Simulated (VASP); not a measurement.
# ZrN in VASP: relaxation of the atoms with PBE

Aim: the relaxation of the atoms of ZrN with PBE.

Everything below comes from runs of VASP 6.6.1. Logs are shortened: lines on timing, memory, paths and dates and some standing lists are left out, and cuts for length are marked.

### 1 The cell of the first run

The cell holds a slab with vacuum, 24 atoms: a = 6.498 Å, b = 6.498 Å, c = 22.632 Å, α = 90.00°, β = 90.00°, γ = 120.00°.

### 2 Relaxation of the atoms, PBE

INCAR reads:

```
PREC = Accurate
ENCUT = 520
EDIFF = 1E-7
ISMEAR = 0
SIGMA = 0.1
LREAL = F
LASPH = T
NELM = 120
ALGO = Normal
ISIF = 2
LWAVE = F
LCHARG = F
LDIPOL = T
IDIPOL = 3
DIPOL = 0.5 0.5 0.500
GGA = PE
IBRION = 2
NSW = 90
EDIFFG = -0.03
GGA_COMPAT = F
NELMIN = 4
NELMDL = -8
KPAR = 4
```

KPOINTS reads:

```
regular mesh
0
Gamma
  4 4 1
```

POSCAR reads:

```
ZrN
1.0
    6.4978188337      0.0000000000      0.0000000000
   -3.2489094169      5.6272761792      0.0000000000
    0.0000000000      0.0000000000     22.6318085765
N Zr
12 12
Selective dynamics
Direct
    0.1666666667      0.3333333333      0.3534847855  F F F
    0.1666666667      0.8333333333      0.3534847855  F F F
    0.6666666667      0.3333333333      0.3534847855  F F F
    0.6666666667      0.8333333333      0.3534847855  F F F
    0.5000000000      0.5000000000      0.4706969571  F F F
    0.5000000000      0.0000000000      0.4706969571  F F F
    0.0000000000      0.5000000000      0.4706969571  F F F
    0.0000000000      0.0000000000      0.4706969571  F F F
    0.8333333333      0.6666666667      0.5879091287  T T T
    0.8333333333      0.1666666667      0.5879091287  T T T
    0.3333333333      0.6666666667      0.5879091287  T T T
    0.3333333333      0.1666666667      0.5879091287  T T T
    0.3333333333      0.1666666667      0.4120908713  F F F
    0.3333333333      0.6666666667      0.4120908713  F F F
    0.8333333333      0.1666666667      0.4120908713  F F F
    0.8333333333      0.6666666667      0.4120908713  F F F
    0.6666666667      0.3333333333      0.5293030429  T T T
    0.6666666667      0.8333333333      0.5293030429  T T T
    0.1666666667      0.3333333333      0.5293030429  T T T
    0.1666666667      0.8333333333      0.5293030429  T T T
    0.0000000000      0.5000000000      0.6465152145  T T T
    0.0000000000      0.0000000000      0.6465152145  T T T
    0.5000000000      0.5000000000      0.6465152145  T T T
    0.5000000000      0.0000000000      0.6465152145  T T T
```

Potentials or basis: VASP PAW PBE potentials, release 64 (N, Zr_sv).

The run is started by

```sh
> cat potpaw_PBE.64/N/POTCAR potpaw_PBE.64/Zr_sv/POTCAR > POTCAR
> mpirun -np 4 vasp_std > vasp.out
```

OUTCAR:

```text
PREC = Accurate
   ENCUT = 520
   EDIFF = 1E-7
   ISMEAR = 0
   LREAL = F
   LASPH = T
   NELM = 120
   ISIF = 2
   GGA = PE
   IBRION = 2
   NSW = 90
   EDIFFG = -0.03
   NELMIN = 4
   NELMDL = -8

 ion  position               nearest neighbor table
   1  0.167  0.333  0.353-  13 2.30  15 2.30  14 2.30
   2  0.167  0.833  0.353-  14 2.30  16 2.30  13 2.30
   3  0.667  0.333  0.353-  15 2.30  13 2.30  16 2.30
   4  0.667  0.833  0.353-  16 2.30  14 2.30  15 2.30
   5  0.500  0.500  0.471-  19 2.30  16 2.30  18 2.30  13 2.30  17 2.30  14 2.30
   6  0.500  0.000  0.471-  20 2.30  15 2.30  17 2.30  14 2.30  18 2.30  13 2.30
   7  0.000  0.500  0.471-  17 2.30  14 2.30  20 2.30  15 2.30  19 2.30  16 2.30
   8  0.000  0.000  0.471-  18 2.30  13 2.30  19 2.30  16 2.30  20 2.30  15 2.30
   9  0.833  0.667  0.588-  18 2.30  23 2.30  22 2.30  20 2.30  17 2.30  21 2.30
  10  0.833  0.167  0.588-  17 2.30  24 2.30  21 2.30  19 2.30  18 2.30  22 2.30
  11  0.333  0.667  0.588-  20 2.30  21 2.30  24 2.30  18 2.30  19 2.30  23 2.30
  12  0.333  0.167  0.588-  19 2.30  22 2.30  23 2.30  17 2.30  20 2.30  24 2.30
  13  0.333  0.167  0.412-   1 2.30   8 2.30   5 2.30   3 2.30   2 2.30   6 2.30  19 3.25  16 3.25
                            16 3.25  15 3.25  15 3.25  14 3.25  14 3.25  17 3.25  20 3.25
  14  0.333  0.667  0.412-   2 2.30   7 2.30   6 2.30   4 2.30   1 2.30   5 2.30  20 3.25  15 3.25
                            15 3.25  16 3.25  16 3.25  13 3.25  13 3.25  18 3.25  19 3.25
  15  0.833  0.167  0.412-   3 2.30   6 2.30   7 2.30   1 2.30   4 2.30   8 2.30  17 3.25  14 3.25
[... 26 lines left out ...]
 A1 = (   6.4978188337,   0.0000000000,   0.0000000000)
 A2 = (  -3.2489094169,   5.6272761792,   0.0000000000)
 A3 = (   0.0000000000,   0.0000000000,  22.6318085765)

Analysis of symmetry for initial positions (statically):
=====================================================================
 Subroutine PRICEL returns following result:

  LATTYP: Found a hexagonal cell.
 ALAT       =     3.2489094169
 C/A-ratio  =     6.9659709375
[... 12 lines left out ...]
 Subroutine GETGRP returns: Found  6 space group operations
 (whereof  6 operations were pure point group operations)
 out of a pool of 24 trial point group operations.

The static configuration has the point symmetry C_3v.

Analysis of symmetry for dynamics (positions and initial velocities):
=====================================================================
 Subroutine PRICEL returns following result:

  LATTYP: Found a hexagonal cell.
 ALAT       =     3.2489094169
 C/A-ratio  =     6.9659709375
[... 12 lines left out ...]
 Subroutine GETGRP returns: Found  6 space group operations
 (whereof  6 operations were pure point group operations)
 out of a pool of 24 trial point group operations.

The dynamic configuration has the point symmetry C_3v.

Analysis of constrained symmetry for selective dynamics:
=====================================================================
 Subroutine PRICEL returns following result:

  LATTYP: Found a hexagonal cell.
 ALAT       =     3.2489094169
 C/A-ratio  =     6.9659709375
[... 12 lines left out ...]
 Subroutine GETGRP returns: Found  6 space group operations
 (whereof  6 operations were pure point group operations)
 out of a pool of 24 trial point group operations.

The constrained configuration has the point symmetry C_3v.

 Subroutine INISYM returns: Found  6 space group operations
 (whereof  6 operations are pure point group operations),
 and found     4 'primitive' translations

----------------------------------------------------------------------------------------

                                     Primitive cell

  volume of cell :     206.8831

  direct lattice vectors                    reciprocal lattice vectors
     3.248909417  0.000000000  0.000000000     0.307795593  0.177705868  0.000000000
    -1.624454708  2.813638090  0.000000000     0.000000000  0.355411737  0.000000000
     0.000000000  0.000000000 22.631808576     0.000000000  0.000000000  0.044185598

  length of vectors
     3.248909417  3.248909417 22.631808576     0.355411737  0.355411737  0.044185598

  position of ions in fractional coordinates (direct lattice)
     0.333333333  0.666666667  0.353484786
     1.000000000  0.000000000  0.470696957
     0.666666667  0.333333333  0.587909129
     0.666666667  0.333333333  0.412090871
     0.333333333  0.666666667  0.529303043
     1.000000000  0.000000000  0.646515214

  ion indices of the primitive-cell ions
   primitive index   ion index
                 1           1
                 2           7
                 3          12
                 4          13
                 5          19
                 6          21

----------------------------------------------------------------------------------------

 KPOINTS: regular mesh

Automatic generation of k-mesh.
 Grid dimensions read from file:
 generate k-points for:    4    4    1

 Generating k-lattice:

  Cartesian coordinates                     Fractional coordinates (reciprocal lattice)
     0.038474449  0.022213234  0.000000000     0.250000000  0.000000000  0.000000000
     0.000000000  0.044426467  0.000000000     0.000000000  0.250000000  0.000000000
     0.000000000  0.000000000  0.044185598     0.000000000  0.000000000  1.000000000

  Length of vectors
     0.044426467  0.044426467  0.044185598

  Shift w.r.t. Gamma in fractional coordinates (k-lattice)
     0.000000000  0.000000000  0.000000000

 Subroutine IBZKPT returns following result:
 ===========================================

 Found      4 irreducible k-points:

 Following reciprocal coordinates:
            Coordinates               Weight
  0.000000  0.000000  0.000000      1.000000
  0.250000  0.000000  0.000000      6.000000
  0.500000  0.000000  0.000000      3.000000
  0.250000  0.250000  0.000000      6.000000
   k-points           NKPTS =      4   k-points in BZ     NKDIM =      4   number of bands    NBANDS=    122
   number of dos      NEDOS =    301   number of ions     NIONS =     24
   total plane-waves  NPLWV = 387072
   dimension x,y,z NGX =    48 NGY =   48 NGZ =  168
   dimension x,y,z NGXF=    96 NGYF=   96 NGZF=  336
   ions per type =              12  12
   NGX,Y,Z   is equivalent  to a cutoff of  12.28, 12.28, 12.34 a.u.
   NGXF,Y,Z  is equivalent  to a cutoff of  24.56, 24.56, 24.68 a.u.
 SYSTEM =  unknown system
   PREC   = accura    normal or accurate (medium, high low for compatibility)
   ISTART =      0    job   : 0-new  1-cont  2-samecut
   ICHARG =      2    charge: 1-file 2-atom 10-const
   ISPIN  =      1    spin polarized calculation?
   LNONCOLLINEAR =      F non collinear calculations
   LSORBIT =      F    spin-orbit coupling
   LASPH  =      T    aspherical Exc in radial PAW
   ENCUT  =  520.0 eV  38.22 Ry    6.18 a.u.  12.08 12.08 42.08*2*pi/ulx,y,z
   NELM   =    120;   NELMIN=  4; NELMDL= -8     # of ELM steps
   EDIFF  = 0.1E-06   stopping-criterion for ELM
   LREAL  =      F    real-space projection
   EDIFFG = -.3E-01   stopping-criterion for IOM
   NSW    =     90    number of steps for IOM
   IBRION =      2    ionic relax: 0-MD 1-quasi-New 2-CG
   NFREE  =      1    steps in history (QN), initial steepest desc. (CG)
   ISIF   =      2    stress and relaxation
   ISYM   =      2    0-nonsym 1-usesym 2-fastsym
   POTIM  = 0.5000    time-step for ionic-motion
   TEBEG  =    0.0;   TEEND  =   0.0 temperature during run
   PSTRESS=    0.0 pullay stress
   NELECT =     204.0000    total number of electrons
   NUPDOWN=      -1.0000    fix difference up-down
   EMIN   =  10.00;   EMAX   =-10.00  energy-range for DOS
   EFERMI =   0.00;   METHOD = LEGACY
   ISMEAR =     0;   SIGMA  =   0.10  broadening in eV -4-tet -1-fermi 0-gaus
   EFERMI_NEDOS =   21; number of points for ismear=-14 and -15
   IALGO  =     38    algorithm
   IMIX   =      4    mixing-type and parameters
     AMIX     =   0.40;   BMIX     =  1.00
     AMIX_MAG =   1.60;   BMIX_MAG =  1.00
  volume/ion in A,a.u.               =      34.48       232.69
  Fermi-wavevector in a.u.,A,eV,Ry     =   1.026494  1.939793 14.336329  1.053690
  Thomas-Fermi vector in A             =   2.160390
   LORBIT       =      0    0 simple, 1 ext, 2 COOP (PROOUT), +10 PAW based schemes
   GGA     = PE    functional components
   LHFCALC =     F    Hartree Fock is set to
   AEXX    =    0.0000 exact exchange contribution
   IVDW    =     0    specifies the selected vdW correction
   LEPSILON=     F    determine dielectric tensor
   LRPA    =     F    only Hartree local field effects (RPA)
 conjugate gradient relaxation of ions
 non-spin polarized calculation
 Gauss-broadening in eV      SIGMA  =   0.10
  energy-cutoff  :      520.00
  volume of cell :      827.53
 maximum number of plane-waves:     22284
   NGX = 25   NGY = 25   NGZ = 85

 dipolmoment           0.000000      0.000000      2.193436 electrons x Angstroem

--------------------------------------- Ionic step        1  -------------------------------------------

 number of electron     204.0000018 magnetization

 Free energy of the ion-electron system (eV)
  ---------------------------------------------------
  ext. energy  EPLUGINS =         0.00000000
  ---------------------------------------------------
  free energy    TOTEN  =      -224.61350014 eV

  energy without entropy =     -224.49805903  energy(sigma->0) =     -224.55577959

------------------------ aborting loop because EDIFF is reached ----------------------------------------

  FORCE on cell =-STRESS in cart. coord.  units (eV):
  Direction    XX          YY          ZZ          XY          YZ          ZX
  --------------------------------------------------------------------------------------
  -------------------------------------------------------------------------------------
  Total       -7.9619644     -7.9619644    -20.9876163      0.0000000      0.0000000     -0.0000000
  in kB      -15.4150779    -15.4150779    -40.6339095      0.0000000      0.0000000     -0.0000000
  external PRESSURE =     -23.8213551 kB  Pullay stress =       0.0000000 kB
[... 161 lines left out ...]
--------------------------------------- Ionic step        4  -------------------------------------------

 number of electron     204.0000017 magnetization

 dipolmoment           0.000000      0.000000     -0.777284 electrons x Angstroem

 Free energy of the ion-electron system (eV)
  ---------------------------------------------------
  ext. energy  EPLUGINS =         0.00000000
  ---------------------------------------------------
  free energy    TOTEN  =      -224.75006613 eV

  energy without entropy =     -224.61971122  energy(sigma->0) =     -224.68488868

 E-fermi :  -0.1711     XC(G=0):  -5.3299

 val. band max:       -0.1883525131   @ k =   0.2500   0.0000   0.0000
 cond. band min:      -0.1481496444   @ k =   0.2500   0.2500   0.0000
 fundamental gap:      0.0402028687
 Fermi energy:        -0.1710774788

 k-point     1 :       0.0000    0.0000    0.0000
  band No.  band energies     occupation
      1     -49.5106      2.00000
      2     -49.4041      2.00000
      3     -49.4041      2.00000
      4     -49.4041      2.00000
      5     -49.3829      2.00000
      6     -49.3139      2.00000
[... 457 lines left out ...]
    113       1.8383      0.00000
    114       1.9864      0.00000
 [bands above 114 left out]

------------------------ aborting loop because EDIFF is reached ----------------------------------------

 vacuum level on the upper side and lower side of the slab       (xc-potential included)        -1.884         1.871

  FORCE on cell =-STRESS in cart. coord.  units (eV):
  Direction    XX          YY          ZZ          XY          YZ          ZX
  --------------------------------------------------------------------------------------
  -------------------------------------------------------------------------------------
  Total       -6.6952788     -6.6952788    -18.0518242      0.0000000      0.0000000     -0.0000000
  in kB      -12.9626608    -12.9626608    -34.9499523      0.0000000      0.0000000     -0.0000000
  external PRESSURE =     -20.2917580 kB  Pullay stress =       0.0000000 kB
[... 39 lines left out ...]
  FREE ENERGIE OF THE ION-ELECTRON SYSTEM (eV)
  ---------------------------------------------------
  free  energy   TOTEN  =      -224.7500661335 eV

  energy  without entropy=     -224.6197112178  energy(sigma->0) =     -224.68488868

 reached required accuracy - stopping structural energy minimisation

 vacuum level on the upper side and lower side of the slab         4.213         8.060
```

Run time: 28 min. Hardware: 4 MPI ranks of Oxide Virtual Turin-like, shared host; peak memory 1.1 GiB.

Results:

```yaml
Free_energy: -224.7501 eV
Energy_gained_by_relaxing: 5.7 meV/atom
Ionic_steps: 4
Band_gap_on_the_k_mesh: zero (bands 102 and 103 overlap by 0.44 eV)
```

The path:
| step | energy change (eV) | largest force on free atoms (eV/Å) | pressure (GPa) |
| --- | --- | --- | --- |
| 1 | 0.0000 | 1.0140 | -2.38 |
| 2 | -0.1342 | 0.0959 | -2.06 |
| 3 | -0.1343 | 0.0944 | -2.07 |
| 4 | -0.1366 | 0.0247 | -2.03 |

Final structure:
```
N Zr
1.0
     6.49782    0.00000    0.00000
    -3.24891    5.62728    0.00000
     0.00000    0.00000   22.63181
N Zr
12 12
Direct
  0.16667 0.33333 0.35348
  0.16667 0.83333 0.35348
  0.66667 0.33333 0.35348
  0.66667 0.83333 0.35348
  0.50000 0.50000 0.47070
  0.50000 0.00000 0.47070
  0.00000 0.50000 0.47070
  0.00000 0.00000 0.47070
  0.83333 0.66667 0.58812
  0.83333 0.16667 0.58812
  0.33333 0.66667 0.58812
  0.33333 0.16667 0.58812
  0.33333 0.16667 0.41209
  0.33333 0.66667 0.41209
  0.83333 0.16667 0.41209
  0.83333 0.66667 0.41209
  0.66667 0.33333 0.53135
  0.66667 0.83333 0.53135
  0.16667 0.33333 0.53135
  0.16667 0.83333 0.53135
  0.00000 0.50000 0.64504
  0.00000 0.00000 0.64504
  0.50000 0.50000 0.64504
  0.50000 0.00000 0.64504
```

Levels at points of the mesh, in eV from the Fermi level:
| k point | band 99 | band 100 | band 101 | band 102 | band 103 | band 104 | band 105 | band 106 |
| --- | --- | --- | --- | --- | --- | --- | --- | --- |
| (0.00, 0.00, 0.00) | -0.09 | -0.09 | 0.22 | 0.31 | 0.31 | 0.31 | 0.53 | 0.53 |
| (0.50, 0.00, 0.00) | -0.21 | -0.21 | -0.20 | -0.20 | -0.12 | -0.12 | 0.80 | 0.80 |

The gap in the log of VASP goes by the Fermi energy; the results here count the filled bands.